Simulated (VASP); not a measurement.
# PIr in VASP: further runs

The runs below take PIr through single point, with r2SCAN, PBE.

All numbers are computed with VASP 6.6.1; they aren't measurements. Logs are shortened: lines on timing, memory, paths and dates and some standing lists are left out, and cuts for length are marked.

## Step 1: The cell of the first run

Symmetry: F-43m, No. 216, cubic system. Conventional cell: a = 5.252 Å, b = 5.252 Å, c = 5.252 Å, α = 90.00°, β = 90.00°, γ = 90.00°. Within 3.0 Å of Ir (site symmetry -43m) lie 4 P at 2.27 Å. P (site symmetry -43m) has 4 Ir at 2.27 Å within 3.0 Å.

## Step 2: Single point, r2SCAN

The input, POSCAR:

```
PIr
1.0
    0.0000000000      2.6258420330      2.6258420330
    2.6258420330      0.0000000000      2.6258420330
    2.6258420330      2.6258420330      0.0000000000
Ir P
1 1
Direct
    0.0000000000      0.0000000000      0.0000000000
    0.2500000000      0.2500000000      0.2500000000
```

The input, INCAR.step1:

```
PREC = Accurate
ENCUT = 520
ISMEAR = 0
SIGMA = 0.05
LREAL = F
LASPH = T
NELM = 100
NBANDS = 14
GGA = PE
ALGO = Normal
EDIFF = 1E-4
LWAVE = T
LCHARG = F
```

The input, INCAR.step2:

```
PREC = Accurate
ENCUT = 520
EDIFF = 1E-7
ISMEAR = 0
SIGMA = 0.05
LREAL = F
LASPH = T
NELM = 100
ALGO = Normal
ISIF = 2
LWAVE = F
LCHARG = T
METAGGA = R2SCAN
LMIXTAU = T
LELF = T
LVHAR = T
NBANDS = 14
ISTART = 1
```

The input, KPOINTS:

```
Automatic mesh
0
Gamma
  12 12 12
```

Potentials or basis: VASP PAW PBE potentials, release 64 (Ir, P).

On the command line:

```bash
cat potpaw_PBE.64/Ir/POTCAR potpaw_PBE.64/P/POTCAR > POTCAR
cp INCAR.step1 INCAR
mpirun -np 1 vasp_std > vasp.out
cp INCAR.step2 INCAR
mpirun -np 1 vasp_std > vasp.out
```

OUTCAR:

```text
PREC = Accurate
   ENCUT = 520
   EDIFF = 1E-7
   ISMEAR = 0
   LREAL = F
   LASPH = T
   NELM = 100
   ISIF = 2
   METAGGA = R2SCAN
   ISTART = 1

 ion  position               nearest neighbor table
   1  0.000  0.000  0.000-   2 2.27   2 2.27   2 2.27   2 2.27
   2  0.250  0.250  0.250-   1 2.27   1 2.27   1 2.27   1 2.27

  LATTYP: Found a face centered cubic cell.
 ALAT       =     5.2516840660

  Lattice vectors:

 A1 = (   0.0000000000,   2.6258420330,   2.6258420330)
 A2 = (   2.6258420330,   0.0000000000,   2.6258420330)
 A3 = (   2.6258420330,   2.6258420330,   0.0000000000)

Analysis of symmetry for initial positions (statically):
=====================================================================
 Subroutine PRICEL returns:
 Original cell was already a primitive cell.

 Routine SETGRP: Setting up the symmetry group for a
 face centered cubic supercell.

 Subroutine GETGRP returns: Found 24 space group operations
 (whereof 24 operations were pure point group operations)
 out of a pool of 48 trial point group operations.

The static configuration has the point symmetry T_d .

Analysis of symmetry for dynamics (positions and initial velocities):
=====================================================================
 Subroutine PRICEL returns:
 Original cell was already a primitive cell.

 Routine SETGRP: Setting up the symmetry group for a
 face centered cubic supercell.

 Subroutine GETGRP returns: Found 24 space group operations
 (whereof 24 operations were pure point group operations)
 out of a pool of 48 trial point group operations.

The dynamic configuration has the point symmetry T_d .

 Subroutine INISYM returns: Found 24 space group operations
 (whereof 24 operations are pure point group operations),
 and found     1 'primitive' translations

----------------------------------------------------------------------------------------

                                     Primitive cell

  volume of cell :      36.2106

  direct lattice vectors                    reciprocal lattice vectors
     0.000000000  2.625842033  2.625842033    -0.190415110  0.190415110  0.190415110
     2.625842033  0.000000000  2.625842033     0.190415110 -0.190415110  0.190415110
     2.625842033  2.625842033  0.000000000     0.190415110  0.190415110 -0.190415110

  length of vectors
     3.713501416  3.713501416  3.713501416     0.329808645  0.329808645  0.329808645

  position of ions in fractional coordinates (direct lattice)
     0.000000000  0.000000000  0.000000000
     0.250000000  0.250000000  0.250000000

  ion indices of the primitive-cell ions
   primitive index   ion index
                 1           1
                 2           2

----------------------------------------------------------------------------------------

 KPOINTS: Automatic mesh

Automatic generation of k-mesh.
 Grid dimensions read from file:
 generate k-points for:   12   12   12

 Generating k-lattice:

  Cartesian coordinates                     Fractional coordinates (reciprocal lattice)
    -0.015867926  0.015867926  0.015867926     0.083333333  0.000000000  0.000000000
     0.015867926 -0.015867926  0.015867926     0.000000000  0.083333333  0.000000000
     0.015867926  0.015867926 -0.015867926     0.000000000  0.000000000  0.083333333

  Length of vectors
     0.027484054  0.027484054  0.027484054

  Shift w.r.t. Gamma in fractional coordinates (k-lattice)
     0.000000000  0.000000000  0.000000000

 Subroutine IBZKPT returns following result:
 ===========================================

 Found     72 irreducible k-points:

 Following reciprocal coordinates:
            Coordinates               Weight
  0.000000  0.000000  0.000000      1.000000
  0.083333  0.000000  0.000000      8.000000
  0.166667  0.000000  0.000000      8.000000
  0.250000  0.000000  0.000000      8.000000
  0.333333  0.000000  0.000000      8.000000
  0.416667  0.000000  0.000000      8.000000
[... 16 lines left out ...]
  0.500000  0.166667  0.000000     24.000000
 -0.416667  0.166667  0.000000     24.000000
 [... further k-points ...]
   k-points           NKPTS =     72   k-points in BZ     NKDIM =     72   number of bands    NBANDS=     14
   number of dos      NEDOS =    301   number of ions     NIONS =      2
   total plane-waves  NPLWV =  21952
   dimension x,y,z NGX =    28 NGY =   28 NGZ =   28
   dimension x,y,z NGXF=    56 NGYF=   56 NGZF=   56
   ions per type =               1   1
   NGX,Y,Z   is equivalent  to a cutoff of  12.54, 12.54, 12.54 a.u.
   NGXF,Y,Z  is equivalent  to a cutoff of  25.07, 25.07, 25.07 a.u.
 SYSTEM =  unknown system
   PREC   = accura    normal or accurate (medium, high low for compatibility)
   ISTART =      1    job   : 0-new  1-cont  2-samecut
   ICHARG =      0    charge: 1-file 2-atom 10-const
   ISPIN  =      1    spin polarized calculation?
   LNONCOLLINEAR =      F non collinear calculations
   LSORBIT =      F    spin-orbit coupling
   LASPH  =      T    aspherical Exc in radial PAW
   ENCUT  =  520.0 eV  38.22 Ry    6.18 a.u.   6.90  6.90  6.90*2*pi/ulx,y,z
   NELM   =    100;   NELMIN=  2; NELMDL=  0     # of ELM steps
   EDIFF  = 0.1E-06   stopping-criterion for ELM
   LREAL  =      F    real-space projection
   EDIFFG = 0.1E-05   stopping-criterion for IOM
   NSW    =      0    number of steps for IOM
   IBRION =     -1    ionic relax: 0-MD 1-quasi-New 2-CG
   NFREE  =      0    steps in history (QN), initial steepest desc. (CG)
   ISIF   =      2    stress and relaxation
   ISYM   =      2    0-nonsym 1-usesym 2-fastsym
   POTIM  = 0.5000    time-step for ionic-motion
   TEBEG  =    0.0;   TEEND  =   0.0 temperature during run
   PSTRESS=    0.0 pullay stress
   NELECT =      14.0000    total number of electrons
   NUPDOWN=      -1.0000    fix difference up-down
   EMIN   =  10.00;   EMAX   =-10.00  energy-range for DOS
   EFERMI =   0.00;   METHOD = LEGACY
   ISMEAR =     0;   SIGMA  =   0.05  broadening in eV -4-tet -1-fermi 0-gaus
   EFERMI_NEDOS =   21; number of points for ismear=-14 and -15
   IALGO  =     38    algorithm
   IMIX   =      4    mixing-type and parameters
     AMIX     =   0.40;   BMIX     =  1.00
     AMIX_MAG =   1.60;   BMIX_MAG =  1.00
  volume/ion in A,a.u.               =      18.11       122.18
  Fermi-wavevector in a.u.,A,eV,Ry     =   1.192630  2.253743 19.352455  1.422365
  Thomas-Fermi vector in A             =   2.328663
   LORBIT       =      0    0 simple, 1 ext, 2 COOP (PROOUT), +10 PAW based schemes
   METAGGA = R2SCAN    functional components
   LHFCALC =     F    Hartree Fock is set to
   AEXX    =    0.0000 exact exchange contribution
   IVDW    =     0    specifies the selected vdW correction
   LEPSILON=     F    determine dielectric tensor
   LRPA    =     F    only Hartree local field effects (RPA)
 non-spin polarized calculation
 Gauss-broadening in eV      SIGMA  =   0.05
  energy-cutoff  :      520.00
  volume of cell :       36.21
 maximum number of plane-waves:       992
   NGX = 13   NGY = 13   NGZ = 13

 number of electron      14.0000001 magnetization

 Free energy of the ion-electron system (eV)
  ---------------------------------------------------
  ext. energy  EPLUGINS =         0.00000000
  ---------------------------------------------------
  free energy    TOTEN  =       -62.29679661 eV

  energy without entropy =      -62.29480611  energy(sigma->0) =      -62.29580136

 E-fermi :   6.7124     XC(G=0): -11.8346

 val. band max:        6.7097194653   @ k =   0.3333   0.0833   0.0000
 cond. band min:       6.8124299411   @ k =  -0.4167   0.3333   0.1667
 fundamental gap:      0.1027104758
 Fermi energy:         6.7124170467

 k-point     1 :       0.0000    0.0000    0.0000
  band No.  band energies     occupation
      1      -7.1533      2.00000
      2       0.6540      2.00000
      3       0.6540      2.00000
      4       0.6540      2.00000
      5       3.6708      2.00000
      6       3.6708      2.00000
      7      10.8043      0.00000
      8      12.0925      0.00000
      9      12.0925      0.00000
     10      12.0925      0.00000
     11      14.5252      0.00000
     12      14.5252      0.00000
     13      14.5252      0.00000
     14      20.5950      0.00000

 k-point     2 :       0.0833    0.0000    0.0000
  band No.  band energies     occupation
      1      -7.0625      2.00000
      2       0.5918      2.00000
      3       0.6980      2.00000
      4       0.6980      2.00000
      5       3.6524      2.00000
      6       3.6524      2.00000
      7      10.7378      0.00000
      8      11.6967      0.00000
      9      11.9368      0.00000
     10      11.9368      0.00000
     11      14.4869      0.00000
     12      14.6657      0.00000
     13      14.6657      0.00000
     14      20.8758      0.00000

 k-point     3 :       0.1667    0.0000    0.0000
  band No.  band energies     occupation
      1      -6.8049      2.00000
      2       0.4458      2.00000
      3       0.8125      2.00000
      4       0.8125      2.00000
      5       3.6267      2.00000
      6       3.6267      2.00000
      7       9.5718      0.00000
      8      11.4802      0.00000
      9      11.4802      0.00000
     10      11.8115      0.00000
     11      14.4849      0.00000
     12      15.0493      0.00000
     13      15.0493      0.00000
     14      20.5157      0.00000

 k-point     4 :       0.2500    0.0000    0.0000
  band No.  band energies     occupation
      1      -6.4286      2.00000
      2       0.3088      2.00000
      3       0.9498      2.00000
      4       0.9498      2.00000
      5       3.6608      2.00000
      6       3.6608      2.00000
      7       7.8631      0.00000
      8      10.7950      0.00000
      9      10.7950      0.00000
     10      12.1045      0.00000
     11      14.9288      0.00000
     12      15.5470      0.00000
     13      15.5470      0.00000
     14      20.3500      0.00000

 k-point     5 :       0.3333    0.0000    0.0000
  band No.  band energies     occupation
      1      -6.0200      2.00000
      2       0.2705      2.00000
      3       1.0558      2.00000
      4       1.0558      2.00000
      5       3.7998      2.00000
      6       3.7998      2.00000
      7       6.2512      2.00000
      8      10.0378      0.00000
      9      10.0378      0.00000
     10      12.0870      0.00000
     11      15.9803      0.00000
[... 276 lines left out ...]
 k-point    22 :       0.4167    0.1667    0.0000
  band No.  band energies     occupation
      1      -5.6726      2.00000
      2       0.1263      2.00000
      3       1.2084      2.00000
      4       1.3693      2.00000
      5       3.5280      2.00000
      6       4.1698      2.00000
      7       5.5869      2.00000
      8       8.6186      0.00000
      9       9.1948      0.00000
     10      13.1529      0.00000
     11      14.9244      0.00000
     12      16.8182      0.00000
     13      16.8268      0.00000
     14      20.0203      0.00000

 k-point    23 :       0.5000    0.1667    0.0000
  band No.  band energies     occupation
      1      -5.4365      2.00000
      2       0.3435      2.00000
      3       1.1400      2.00000
      4       1.4010      2.00000
      5       3.7460      2.00000
      6       4.1306      2.00000
      7       4.7555      2.00000
      8       8.5383      0.00000
      9       8.5790      0.00000
     10      12.9500      0.00000
     11      15.3541      0.00000
     12      16.6934      0.00000
     13      18.0455      0.00000
     14      20.1319      0.00000

 k-point    24 :      -0.4167    0.1667    0.0000
  band No.  band energies     occupation
      1      -5.4053      2.00000
      2       0.5255      2.00000
      3       0.9998      2.00000
      4       1.3824      2.00000
      5       3.7581      2.00000
      6       3.9055      2.00000
      7       4.9137      2.00000
      8       8.0622      0.00000
      9       8.9945      0.00000
     10      12.9008      0.00000
     11      15.4629      0.00000
     12      16.4764      0.00000
     13      18.5480      0.00000
     14      20.1355      0.00000

 [... further k-points ...]
[... 5 lines left out ...]
  --------------------------------------------------------------------------------------
  -------------------------------------------------------------------------------------
  Total       -0.6578397     -0.6578397     -0.6578397     -0.0000000      0.0000000      0.0000000
  in kB      -29.1068281    -29.1068281    -29.1068281     -0.0000000      0.0000000      0.0000000
  external PRESSURE =     -29.1068281 kB  Pullay stress =       0.0000000 kB

 VOLUME and BASIS-vectors are now :
 -----------------------------------------------------------------------------
  energy-cutoff  :      520.00
  volume of cell :       36.21
      direct lattice vectors                 reciprocal lattice vectors
     0.000000000  2.625842033  2.625842033    -0.190415110  0.190415110  0.190415110
     2.625842033  0.000000000  2.625842033     0.190415110 -0.190415110  0.190415110
     2.625842033  2.625842033  0.000000000     0.190415110  0.190415110 -0.190415110

 POSITION                                       TOTAL-FORCE (eV/Angst)
 -----------------------------------------------------------------------------------
      0.00000      0.00000      0.00000        -0.000000     -0.000000      0.000000
      1.31292      1.31292      1.31292         0.000000      0.000000     -0.000000
 -----------------------------------------------------------------------------------
    total drift:                                0.000000      0.000000      0.000000

  FREE ENERGIE OF THE ION-ELECTRON SYSTEM (eV)
  ---------------------------------------------------
  free  energy   TOTEN  =       -62.2967966079 eV

  energy  without entropy=      -62.2948061085  energy(sigma->0) =      -62.29580136
```

It took 2.7 min on 1 thread of AMD EPYC 7R43 (Zen 3), shared host; peak memory 0.15 GiB.

What came out:

```
Free energy            : -62.2968 eV
Pressure               : -2.9 GPa
Band gap on the k mesh : zero (band 7 reaches 10.86 eV, above the bottom of band 8 at 6.20 eV)
```

Caveat: the PAW data sets were made with another functional, which shifts forces and pressure a little; spin-orbit coupling is left out, which moves the levels of the heavy elements.

[end of part 1 of 2]
